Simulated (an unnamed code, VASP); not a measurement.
## One calculation of Y2ScAs3, two programs

```
Y Sc As
1.0
     3.25414    1.87878    4.02688
    -3.25414    1.87878    4.02688
     0.00000   -3.75756    4.02688
Y Sc As
2 1 3
Direct
  0.76252 0.76252 0.76252
  0.23748 0.23748 0.23748
  0.00000 0.00000 0.00000
  0.50000 0.50000 0.00000
  0.00000 0.50000 0.50000
  0.50000 0.00000 0.50000
```

Alike in both runs: task relaxation of cell and atoms; functional PBE; k mesh 3 × 3 × 3; occupations gaussian, width 0.1 eV; no spin polarisation.

|  | VASP | unnamed code |
| --- | --- | --- |
| version | VASP 6.6.1 | unnamed code |
| potentials or method | VASP PAW PBE potentials, release 64 (Y_sv, Sc_sv, As), cutoff 600 eV | scalar-relativistic, plane waves, PAW |
| valence electrons in the cell | 48 | 78 |

```csv
,VASP,unnamed code,unnamed code less VASP
"gap on the k mesh at the Fermi level, each at its own relaxed structure (eV)",none,none,-
relaxed volume (Å³/atom),29.37,29.44,+0.070
relaxed cell length with the largest relative difference (Å),6.850,6.875,+0.0251
```

A gap of «none» marks a metal or a gap that the smearing closes. VASP's potentials hold 48 valence electrons a cell and the unnamed code's 78, so a difference there can come from the potentials and not from the codes.

The k mesh is coarse, so the values compare programs but aren't converged. Noted on VASP's run: the volume moved by over 15 %.

Cost of the runs:

|  | VASP | unnamed code |
| --- | --- | --- |
| wall time | not given | 129 s |
| run on | 1 core | 1 thread |
| processor | Intel Xeon Platinum 8488C (Sapphire Rapids) | Arm Neoverse N1 |
| launch command | `mpirun -np 1 vasp_std > vasp.out` | `dft run input.yaml --threads 1 --pin off --max-ram 2560MiB --backend cpu --events-out ev --progress --plain --runs-dir out` |

Each time is that of a single run on a shared host, so it is rough. The unnamed code's time covers its whole relaxation, of 17 steps. The unnamed code was a development build.
